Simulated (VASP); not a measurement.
Runs of VASP 6.6.1 on Ni3Ge. The typed cell holds 4 atoms: a = 3.492 Å, b = 3.519 Å, c = 3.520 Å, α = 91.12°, β = 89.57°, γ = 88.92°. 

| potentials or basis | k mesh | cutoff (eV) | second run | gap on the mesh (eV) | pressure (GPa) | largest force (eV/Å) |
| --- | --- | --- | --- | --- | --- | --- |
| VASP PAW PBE potentials, release 64 (Ni, Ge_d) | 4 × 4 × 4 | 520 | - | none | 9.6 | 2.50 |
| VASP PAW PBE potentials, release 64 (Ni, Ge_d) | 2 × 2 × 2 | 520 | - | none | 6.6 | (b) |
| VASP PAW PBE potentials, release 64 (Ni_sv_GW, Ge_d) | 2 × 2 × 2 | 590 | valence_matched | none | 3.6 | (a) |
| VASP PAW PBE potentials, release 64 (Ni, Ge_d) | 6 × 6 × 6 | 520 | - | none | 9.6 | 2.47 |

Alike in all rows: task single point; level PBEsol; no spin polarisation; cell as given; smearing gaussian 0.1 eV.

Q: Estimate the missing entries.

A: (a) 2.71; (b) 2.64.

Caveats: some runs use coarse meshes; the PAW data sets were made with another functional, which shifts forces and pressure a little.

A k mesh can miss the band edges, and the runs leave out spin-orbit coupling on Ge.

A gap of «none» marks levels without a gap at the run's occupations.

The runs don't all hold the same shells in valence.

Time and hardware: 4 timed runs behind this (PBEsol single point; inputs of 4 atoms) took 20 s to 4.4 min of wall time each, on one MPI rank of AMD EPYC 9R45 (Zen 5) or Intel Xeon Platinum 8175M (Skylake/Cascade Lake). Launch command: `mpirun -np 1 vasp_std > vasp.out`. The hosts were shared with other jobs.
